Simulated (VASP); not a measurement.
Crystal: Ru.

```xyz
1
Lattice="0.0000 1.9601 1.9601 1.9601 0.0000 1.9601 1.9601 1.9601 0.0000" Properties=species:S:1:pos:R:3 pbc="T T T"
Ru    0.0000    0.0000    0.0000
```

This cell differs from its parent crystal: Nb replaced by Ru, lengths x 0.934, strained.

Base run:

```yaml
Program: VASP 6.6.1
Functional: PBE
Potentials_or_basis: VASP PAW PBE potentials, release 64 (Ru_pv)
Cutoff: 500 eV
k_mesh: 18 × 18 × 18
Occupations: gaussian, width 0.1 eV
Spin: no spin polarisation
```

Its results: band gap on the k mesh zero (bands 7 and 8 overlap by 2.90 eV); pressure -21.3 GPa.

The run is repeated on the same cell with these changes: k mesh from 18 × 18 × 18 to 8 × 8 × 8. What comes out?

Band gap on the k mesh zero (bands 7 and 8 overlap by 2.64 eV); pressure -21.9 GPa.

Caveats: the cell stands under tension; an empty level that is flat over the whole mesh can mark a ghost state of the potentials, or a narrow d or f band (at least some runs).

Cost: of two timed runs behind this (PBE single point), the shorter took 5.8 s of wall time and the longer 21 s, on one MPI rank of AMD EPYC 7R13 (Zen 3). Launch command: `mpirun -np 1 vasp_std > vasp.out`. The machines were shared, so the times are rough.
